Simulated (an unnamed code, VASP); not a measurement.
BaTiO3: VASP beside the unnamed code

File INCAR:

```
PREC = Accurate
ENCUT = 1340
EDIFF = 1E-6
ISMEAR = 0
SIGMA = 0.1
LREAL = False
LASPH = True
NELM = 200
ALGO = Normal
ISIF = 2
LWAVE = False
LCHARG = True
ISPIN = 2
MAGMOM = 0 1 0 0 0
LORBIT = 11
LMAXMIX = 4
GGA = PE
LELF = True
LVHAR = True
NBANDS = 32
GGA_COMPAT = False
```

KPOINTS

```
regular mesh
0
Gamma
  4 4 4
```

Contents of POSCAR:

```
BaTiO3
1.0
    4.0072999000      0.0000000000      0.0000000000
    0.0000000000      4.0072999000      0.0000000000
    0.0000000000      0.0000000000      4.0072999000
Ba Ti O
1 1 3
Direct
    0.5000000000      0.5000000000      0.5000000000
    0.0000000000      0.0000000000      0.0000000000
    0.5000000000      0.0000000000      0.0000000000
    0.0000000000      0.5000000000      0.0000000000
    0.0000000000      0.0000000000      0.5000000000
```

Input for the unnamed code:

```yaml
crystal:
  lattice:
    - [4.0072999, 0.0, 0.0]
    - [0.0, 4.0072999, 0.0]
    - [0.0, 0.0, 4.0072999]
  atoms:
    - { symbol: Ba, position: [0.5, 0.5, 0.5] }
    - { symbol: Ti, position: [0.0, 0.0, 0.0], spin: 1.0 }
    - { symbol: O, position: [0.5, 0.0, 0.0] }
    - { symbol: O, position: [0.0, 0.5, 0.0] }
    - { symbol: O, position: [0.0, 0.0, 0.5] }
basis:
  ecutwfc: 420
kpoints:
  mp_grid: { grid: [4, 4, 4] }
hamiltonian:
  xc: pbe
scf:
  occupations: { method: gaussian, width: 0.1 }
  lower_state_search: "off"
output:
  forces: true
  stress: true
  eigenvalues: true
  populations: true
magnetization:
  spin_polarized: true
```

Alike in both runs: task single point; functional PBE; k mesh 4 × 4 × 4; occupations gaussian, width 0.1 eV; collinear spin.

|  | VASP | unnamed code |
| --- | --- | --- |
| version | VASP 6.6.1 | unnamed code |
| potentials or method | VASP PAW PBE potentials, release 64 (Ba_sv, Ti_sv, O_h) | scalar-relativistic, plane waves, PAW |
| plane-wave cutoff (eV) | 1340 | 420 |
| valence electrons in the cell | 40 | 40 |

The unnamed code gave:

```
gap on the k mesh at the Fermi level (eV) : 1.79
least direct gap on the mesh (eV)         : 1.89
pressure (GPa)                            : 1.5
net moment per atom (μB)                  : 0.00
```

Task: What did VASP give for the same quantities?

Result: gap on the k mesh at the Fermi level (eV): 1.72; least direct gap on the mesh (eV): 1.87; pressure (GPa): 3.1; net moment per atom (μB): 0.00.

The unnamed code's warnings: seeded moment not kept.

Neither program's run includes spin-orbit coupling.

Cost of the runs:

|  | VASP | unnamed code |
| --- | --- | --- |
| wall time | not given | 4.7 s |
| run on | 1 core | 1 thread |
| processor | Intel Xeon Platinum 8375C (Ice Lake) | Intel Xeon Platinum 8375C (Ice Lake) |
| launch command | `mpirun -np 1 vasp_std > vasp.out` | `dft run input.yaml --threads 1 --pin off --max-ram 2560MiB --backend cpu --events-out ev --progress --plain --runs-dir out` |

Each time is that of a single run on a host shared with other jobs, which can slow it. A time includes anything else that the run computed. The unnamed code was a development build. These times show the scale of the cost.
